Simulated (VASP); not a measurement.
# BH2N in VASP: notebook

Runs on BH2N. Level: PBE+D3(BJ). Tasks: single point.

All numbers are computed with VASP 6.6.1; they aren't measurements. Logs are shortened: lines on timing, memory, paths and dates and some standing lists are left out, and cuts for length are marked.

## 1. The cell of the first run

The cell holds a slab with vacuum, 8 atoms: a = 2.583 Å, b = 2.583 Å, c = 22.996 Å, α = 90.00°, β = 90.00°, γ = 120.00°.

## 2. Single point, PBE+D3(BJ) (layers slid over each other)

Contents of INCAR:

```
ALGO = Normal
DIPOL = 0.5 0.5 0.357
EDIFF = 1E-6
ENCUT = 520
GGA = PE
GGA_COMPAT = F
IDIPOL = 3
ISIF = 2
ISMEAR = 0
IVDW = 12
LASPH = T
LCHARG = F
LDIPOL = T
LREAL = F
LWAVE = F
NBANDS = 20
NELM = 120
NELMDL = -8
PREC = Accurate
SIGMA = 0.05
```

Contents of KPOINTS:

```
k-points
0
Gamma
  12 12 1
```

Contents of POSCAR:

```
BH2N
1.0
    2.5834822261      0.0000000000      0.0000000000
   -1.2917411130      2.2373612380      0.0000000000
    0.0000000000      0.0000000000     22.9959000448
B N H
2 2 4
Direct
    0.3333333333      0.6666666667      0.2631038436
    0.5000000000      1.0000000000      0.4695732583
    0.6666666667      0.3333333333      0.2406565868
    0.8333333333      0.6666666667      0.4471260015
    0.3333333333      0.6666666667      0.3151844463
    0.6666666667      0.3333333333      0.1956870569
    0.5000000000      1.0000000000      0.5216538610
    0.8333333333      0.6666666667      0.4021564716
```

Potentials or basis: VASP PAW PBE potentials, release 64 (B, N, H).

Launch:

```
$ cat potpaw_PBE.64/B/POTCAR potpaw_PBE.64/N/POTCAR potpaw_PBE.64/H/POTCAR > POTCAR
$ mpirun -np 1 vasp_std > vasp.out
```

OUTCAR:

```text
EDIFF = 1E-6
   ENCUT = 520
   GGA = PE
   ISIF = 2
   ISMEAR = 0
   IVDW = 12
   LASPH = T
   LREAL = F
   NELM = 120
   NELMDL = -8
   PREC = Accurate
 IVDW          = 12

 ion  position               nearest neighbor table
   1  0.333  0.667  0.263-   5 1.20   3 1.58   3 1.58   3 1.58
   2  0.500  0.000  0.470-   7 1.20   4 1.58   4 1.58   4 1.58
   3  0.667  0.333  0.241-   6 1.03   1 1.58   1 1.58   1 1.58
   4  0.833  0.667  0.447-   8 1.03   2 1.58   2 1.58   2 1.58
   5  0.333  0.667  0.315-   1 1.20
   6  0.667  0.333  0.196-   3 1.03
   7  0.500  0.000  0.522-   2 1.20
   8  0.833  0.667  0.402-   4 1.03

  LATTYP: Found a hexagonal cell.
 ALAT       =     2.5834822261
 C/A-ratio  =     8.9011257025

  Lattice vectors:

 A1 = (   2.5834822261,   0.0000000000,   0.0000000000)
 A2 = (  -1.2917411130,   2.2373612380,   0.0000000000)
 A3 = (   0.0000000000,   0.0000000000,  22.9959000448)

Analysis of symmetry for initial positions (statically):
=====================================================================
 Subroutine PRICEL returns:
 Original cell was already a primitive cell.

 Routine SETGRP: Setting up the symmetry group for a
 hexagonal supercell.

 Subroutine GETGRP returns: Found  2 space group operations
 (whereof  2 operations were pure point group operations)
 out of a pool of 24 trial point group operations.

The static configuration has the point symmetry C_1h.

Analysis of symmetry for dynamics (positions and initial velocities):
=====================================================================
 Subroutine PRICEL returns:
 Original cell was already a primitive cell.

 Routine SETGRP: Setting up the symmetry group for a
 hexagonal supercell.

 Subroutine GETGRP returns: Found  2 space group operations
 (whereof  2 operations were pure point group operations)
 out of a pool of 24 trial point group operations.

The dynamic configuration has the point symmetry C_1h.

 Subroutine INISYM returns: Found  2 space group operations
 (whereof  2 operations are pure point group operations),
 and found     1 'primitive' translations

----------------------------------------------------------------------------------------

                                     Primitive cell

  volume of cell :     132.9205

  direct lattice vectors                    reciprocal lattice vectors
     2.583482226  0.000000000  0.000000000     0.387074465  0.223477546  0.000000000
    -1.291741113  2.237361238  0.000000000     0.000000000  0.446955093  0.000000000
     0.000000000  0.000000000 22.995900045     0.000000000  0.000000000  0.043486013

  length of vectors
     2.583482226  2.583482226 22.995900045     0.446955093  0.446955093  0.043486013

  position of ions in fractional coordinates (direct lattice)
     0.333333333  0.666666667  0.263103844
     0.500000000  0.000000000  0.469573258
     0.666666667  0.333333333  0.240656587
     0.833333333  0.666666667  0.447126002
     0.333333333  0.666666667  0.315184446
     0.666666667  0.333333333  0.195687057
     0.500000000  0.000000000  0.521653861
     0.833333333  0.666666667  0.402156472

  ion indices of the primitive-cell ions
   primitive index   ion index
                 1           1
                 2           2
                 3           3
                 4           4
                 5           5
                 6           6
                 7           7
                 8           8

----------------------------------------------------------------------------------------

 KPOINTS: k-points

Automatic generation of k-mesh.
 Grid dimensions read from file:
 generate k-points for:   12   12    1

 Generating k-lattice:

  Cartesian coordinates                     Fractional coordinates (reciprocal lattice)
     0.032256205  0.018623129  0.000000000     0.083333333 -0.000000000  0.000000000
     0.000000000  0.037246258  0.000000000     0.000000000  0.083333333  0.000000000
     0.000000000  0.000000000  0.043486013     0.000000000  0.000000000  1.000000000

  Length of vectors
     0.037246258  0.037246258  0.043486013

  Shift w.r.t. Gamma in fractional coordinates (k-lattice)
     0.000000000  0.000000000  0.000000000

 Subroutine IBZKPT returns following result:
 ===========================================

 Found     43 irreducible k-points:

 Following reciprocal coordinates:
            Coordinates               Weight
  0.000000  0.000000  0.000000      1.000000
  0.083333 -0.000000  0.000000      4.000000
  0.000000  0.083333  0.000000      2.000000
  0.166667 -0.000000  0.000000      4.000000
  0.000000  0.166667  0.000000      2.000000
  0.250000 -0.000000  0.000000      4.000000
[... 16 lines left out ...]
 -0.083333  0.416667  0.000000      4.000000
 -0.416667  0.333333  0.000000      4.000000
 [... further k-points ...]
   k-points           NKPTS =     43   k-points in BZ     NKDIM =     43   number of bands    NBANDS=     20
   number of dos      NEDOS =    301   number of ions     NIONS =      8
   total plane-waves  NPLWV =  72000
   dimension x,y,z NGX =    20 NGY =   20 NGZ =  180
   dimension x,y,z NGXF=    40 NGYF=   40 NGZF=  360
   ions per type =               2   2   4
   NGX,Y,Z   is equivalent  to a cutoff of  12.87, 12.87, 13.01 a.u.
   NGXF,Y,Z  is equivalent  to a cutoff of  25.74, 25.74, 26.03 a.u.
 SYSTEM =  unknown system
   PREC   = accura    normal or accurate (medium, high low for compatibility)
   ISTART =      0    job   : 0-new  1-cont  2-samecut
   ICHARG =      2    charge: 1-file 2-atom 10-const
   ISPIN  =      1    spin polarized calculation?
   LNONCOLLINEAR =      F non collinear calculations
   LSORBIT =      F    spin-orbit coupling
   LASPH  =      T    aspherical Exc in radial PAW
   ENCUT  =  520.0 eV  38.22 Ry    6.18 a.u.   4.80  4.80 42.76*2*pi/ulx,y,z
   NELM   =    120;   NELMIN=  2; NELMDL= -8     # of ELM steps
   EDIFF  = 0.1E-05   stopping-criterion for ELM
   LREAL  =      F    real-space projection
   EDIFFG = 0.1E-04   stopping-criterion for IOM
   NSW    =      0    number of steps for IOM
   IBRION =     -1    ionic relax: 0-MD 1-quasi-New 2-CG
   NFREE  =      0    steps in history (QN), initial steepest desc. (CG)
   ISIF   =      2    stress and relaxation
   ISYM   =      2    0-nonsym 1-usesym 2-fastsym
   POTIM  = 0.5000    time-step for ionic-motion
   TEBEG  =    0.0;   TEEND  =   0.0 temperature during run
   PSTRESS=    0.0 pullay stress
   NELECT =      20.0000    total number of electrons
   NUPDOWN=      -1.0000    fix difference up-down
   EMIN   =  10.00;   EMAX   =-10.00  energy-range for DOS
   EFERMI =   0.00;   METHOD = LEGACY
   ISMEAR =     0;   SIGMA  =   0.05  broadening in eV -4-tet -1-fermi 0-gaus
   EFERMI_NEDOS =   21; number of points for ismear=-14 and -15
   IALGO  =     38    algorithm
   IMIX   =      4    mixing-type and parameters
     AMIX     =   0.40;   BMIX     =  1.00
     AMIX_MAG =   1.60;   BMIX_MAG =  1.00
  volume/ion in A,a.u.               =      16.62       112.12
  Fermi-wavevector in a.u.,A,eV,Ry     =   0.870738  1.645456 10.315729  0.758185
  Thomas-Fermi vector in A             =   1.989746
   LORBIT       =      0    0 simple, 1 ext, 2 COOP (PROOUT), +10 PAW based schemes
   GGA     = PE    functional components
   LHFCALC =     F    Hartree Fock is set to
   AEXX    =    0.0000 exact exchange contribution
   IVDW    =    12    specifies the selected vdW correction
   LEPSILON=     F    determine dielectric tensor
   LRPA    =     F    only Hartree local field effects (RPA)
 non-spin polarized calculation
 Gauss-broadening in eV      SIGMA  =   0.05
  energy-cutoff  :      520.00
  volume of cell :      132.92
 maximum number of plane-waves:      3608
   NGX =  9   NGY =  9   NGZ = 85

 dipolmoment           0.000000      0.000000     -0.000013 electrons x Angstroem

 number of electron      20.0000002 magnetization

 dipolmoment           0.000000      0.000000      0.214864 electrons x Angstroem

 Free energy of the ion-electron system (eV)
  ---------------------------------------------------
  ext. energy  EPLUGINS =         0.00000000
  ---------------------------------------------------
  free energy    TOTEN  =       -47.90839480 eV

  energy without entropy =      -47.90761080  energy(sigma->0) =      -47.90800280

 E-fermi :  -2.0796     XC(G=0):  -4.4292

 val. band max:       -2.1995657496   @ k =   0.0000   0.0000   0.0000
 cond. band min:      -2.0521717840   @ k =   0.0000   0.0000   0.0000
 fundamental gap:      0.1473939656
 Fermi energy:        -2.0796076764

 k-point     1 :       0.0000    0.0000    0.0000
  band No.  band energies     occupation
      1     -22.9337      2.00000
      2     -19.5718      2.00000
      3     -13.6960      2.00000
      4     -10.2815      2.00000
      5      -7.2518      2.00000
      6      -5.4095      2.00000
[... 12 lines left out ...]
     19       5.8795      0.00000
     20       6.9952      0.00000

 k-point     2 :       0.0833   -0.0000    0.0000
  band No.  band energies     occupation
      1     -22.8058      2.00000
      2     -19.4440      2.00000
      3     -13.5730      2.00000
      4     -10.1596      2.00000
      5      -7.1660      2.00000
      6      -6.0268      2.00000
[... 12 lines left out ...]
     19       6.2350      0.00000
     20       7.2004      0.00000

 k-point     3 :       0.0000    0.0833    0.0000
  band No.  band energies     occupation
      1     -22.8058      2.00000
      2     -19.4440      2.00000
      3     -13.5730      2.00000
      4     -10.1600      2.00000
      5      -7.1660      2.00000
      6      -6.0267      2.00000
[... 12 lines left out ...]
     19       6.2347      0.00000
     20       7.2005      0.00000

 k-point     4 :       0.1667   -0.0000    0.0000
  band No.  band energies     occupation
      1     -22.4318      2.00000
      2     -19.0704      2.00000
      3     -13.2200      2.00000
      4      -9.8097      2.00000
      5      -7.5805      2.00000
      6      -6.8635      2.00000
[... 12 lines left out ...]
     19       7.1173      0.00000
     20       7.7633      0.00000

 k-point     5 :       0.0000    0.1667    0.0000
  band No.  band energies     occupation
      1     -22.4318      2.00000
      2     -19.0705      2.00000
      3     -13.2202      2.00000
      4      -9.8115      2.00000
      5      -7.5804      2.00000
      6      -6.8628      2.00000
[... 12 lines left out ...]
     19       7.1170      0.00000
     20       7.7612      0.00000
[... 353 lines left out ...]
      6      -7.4453      2.00000
[... 12 lines left out ...]
     19       8.1569      0.00000
     20       8.5918      0.00000

 k-point    22 :       0.3333    0.0833    0.0000
  band No.  band energies     occupation
      1     -20.7053      2.00000
      2     -17.3467      2.00000
      3     -12.3191      2.00000
      4     -11.1106      2.00000
      5      -8.9263      2.00000
      6      -7.9381      2.00000
[... 12 lines left out ...]
     19       8.2065      0.00000
     20       8.7954      0.00000

 k-point    23 :      -0.0833    0.4167    0.0000
  band No.  band energies     occupation
      1     -20.7053      2.00000
      2     -17.3472      2.00000
      3     -12.3195      2.00000
      4     -11.1109      2.00000
      5      -8.9300      2.00000
      6      -7.9382      2.00000
[... 12 lines left out ...]
     19       8.1795      0.00000
     20       8.9418      0.00000

 k-point    24 :      -0.4167    0.3333    0.0000
  band No.  band energies     occupation
      1     -20.7053      2.00000
      2     -17.3466      2.00000
      3     -12.3190      2.00000
      4     -11.1106      2.00000
      5      -8.9261      2.00000
      6      -7.9373      2.00000
[... 12 lines left out ...]
     19       8.2412      0.00000
     20       8.8374      0.00000

 [... further k-points ...]

------------------------ aborting loop because EDIFF is reached ----------------------------------------

 vacuum level on the upper side and lower side of the slab       (xc-potential included)         3.036        -3.649

 Edisp (eV)   -0.63381

 E8    (eV) :    -0.1710

  FORCE on cell =-STRESS in cart. coord.  units (eV):
  Direction    XX          YY          ZZ          XY          YZ          ZX
  --------------------------------------------------------------------------------------
  -------------------------------------------------------------------------------------
  Total      -0.31152    -0.32794    -0.01486    -0.00000    -0.00434    -0.00000
  in kB      -3.75497    -3.95289    -0.17914    -0.00000    -0.05226    -0.00000
  external pressure =       -2.63 kB  Pullay stress =        0.00 kB

 VOLUME and BASIS-vectors are now :
 -----------------------------------------------------------------------------
  energy-cutoff  :      520.00
  volume of cell :      132.92
      direct lattice vectors                 reciprocal lattice vectors
     2.583482226  0.000000000  0.000000000     0.387074465  0.223477546  0.000000000
    -1.291741113  2.237361238  0.000000000     0.000000000  0.446955093  0.000000000
     0.000000000  0.000000000 22.995900045     0.000000000  0.000000000  0.043486013

 POSITION                                       TOTAL-FORCE (eV/Angst)
 -----------------------------------------------------------------------------------
     -0.00000      1.49157      6.05031         0.000000      0.001250     -0.137398
      1.29174      0.00000     10.79826         0.000000      0.000566      0.145635
      1.29174      0.74579      5.53411        -0.000000     -0.000338      0.064703
      1.29174      1.49157     10.28206        -0.000000     -0.002317     -0.194016
     -0.00000      1.49157      7.24795         0.000000      0.000826      0.094496
      1.29174      0.74579      4.50000         0.000000      0.000087      0.000783
      1.29174      0.00000     11.99590         0.000000      0.000712      0.006540
      1.29174      1.49157      9.24795        -0.000000     -0.000786      0.019257
 -----------------------------------------------------------------------------------
    total drift:                                0.000000      0.000002      0.000350

  FREE ENERGIE OF THE ION-ELECTRON SYSTEM (eV)
  ---------------------------------------------------
  free  energy   TOTEN  =       -48.5422019118 eV

  energy  without entropy=      -48.5414179200  energy(sigma->0) =      -48.54180992

 vacuum level on the upper side and lower side of the slab         5.978        -0.868
```

It took 3.4 min on 1 thread of Intel Xeon 8481C, shared host; peak memory 0.31 GiB.

What came out:

```
Free energy                : -48.5422 eV
Largest force              : 0.194 eV/Å
Band gap on the k mesh     : zero (filled and empty bands touch)
Dispersion energy per atom : -0.079 eV
```

Forces on the atoms (eV/Å):
```
B    0.000  0.001 -0.137
B    0.000  0.001  0.146
N    0.000  0.000  0.065
N    0.000 -0.002 -0.194
H    0.000  0.001  0.094
H    0.000  0.000  0.001
H    0.000  0.001  0.007
H    0.000 -0.001  0.019
```

Caveat: the cell differs from its parent crystal (layers slid over each other).

## 3. Single point, PBE+D3(BJ) (layers slid over each other)

Contents of INCAR:

```
SYSTEM = BH2N
PREC = Accurate
ENCUT = 520
EDIFF = 1E-6
ISMEAR = 0
SIGMA = 0.05
LREAL = .False.
LASPH = .True.
NELM = 120
ALGO = Normal
ISIF = 2
LWAVE = .False.
LCHARG = .False.
LDIPOL = .True.
IDIPOL = 3
DIPOL = 0.5 0.5 0.383
GGA = PE
IVDW = 12
NBANDS = 20
GGA_COMPAT = .False.
NELMDL = -8
```

Contents of KPOINTS:

```
Automatic mesh
0
Gamma
  12 12 1
  0 0 0
```

Contents of POSCAR:

```
BH2N
1.0
    2.5834822261      0.0000000000      0.0000000000
   -1.2917411130      2.2373612380      0.0000000000
    0.0000000000      0.0000000000     22.9959000448
B N H
2 2 4
Direct
    0.3333333333      0.6666666667      0.2631038436
    0.5000000000      1.0000000000      0.5217564735
    0.6666666667      0.3333333333      0.2406565868
    0.8333333333      0.6666666667      0.4993092167
    0.3333333333      0.6666666667      0.3151844463
    0.6666666667      0.3333333333      0.1956870569
    0.5000000000      1.0000000000      0.5738370761
    0.8333333333      0.6666666667      0.4543396867
```

Potentials or basis: VASP PAW PBE potentials, release 64 (B, N, H).

Launch:

```
$ cat potpaw_PBE.64/B/POTCAR potpaw_PBE.64/N/POTCAR potpaw_PBE.64/H/POTCAR > POTCAR
$ mpirun -np 1 vasp_std > vasp.out
```

It took 4 min on 1 thread of Intel Xeon 8481C, shared host; peak memory 0.31 GiB.

It converged, with:

```
Free energy                : -48.4933 eV
Largest force              : 0.142 eV/Å
Band gap on the k mesh     : zero (filled and empty bands touch)
Dispersion energy per atom : -0.072 eV
```

Forces in eV/Å, atoms in the order of the input:
```
B    0.000  0.000 -0.068
B    0.000  0.000  0.120
N    0.000  0.000  0.022
N    0.000  0.000 -0.142
H    0.000  0.000  0.068
H    0.000  0.000  0.008
H    0.000  0.000  0.004
H    0.000  0.000 -0.013
```

Levels at points of the mesh, in eV from the Fermi level:
```tsv
k point	band 6	band 7	band 8	band 9	band 10	band 11	band 12	band 13	band 14	band 15
(0.00, 0.00, 0.00)	-3.15	-3.15	-1.62	-0.10	0.01	0.01	1.63	3.45	4.08	6.70
(0.50, 0.00, 0.00)	-5.50	-5.50	-3.93	-2.34	-0.63	4.32	5.80	6.52	7.43	8.01
(0.00, 0.50, 0.00)	-5.50	-5.50	-3.93	-2.34	-0.63	4.33	5.80	6.52	7.49	7.88
```

Caveat: the cell differs from its parent crystal (layers slid over each other).

The gap in the log of VASP goes by the Fermi energy; the results here count the filled bands.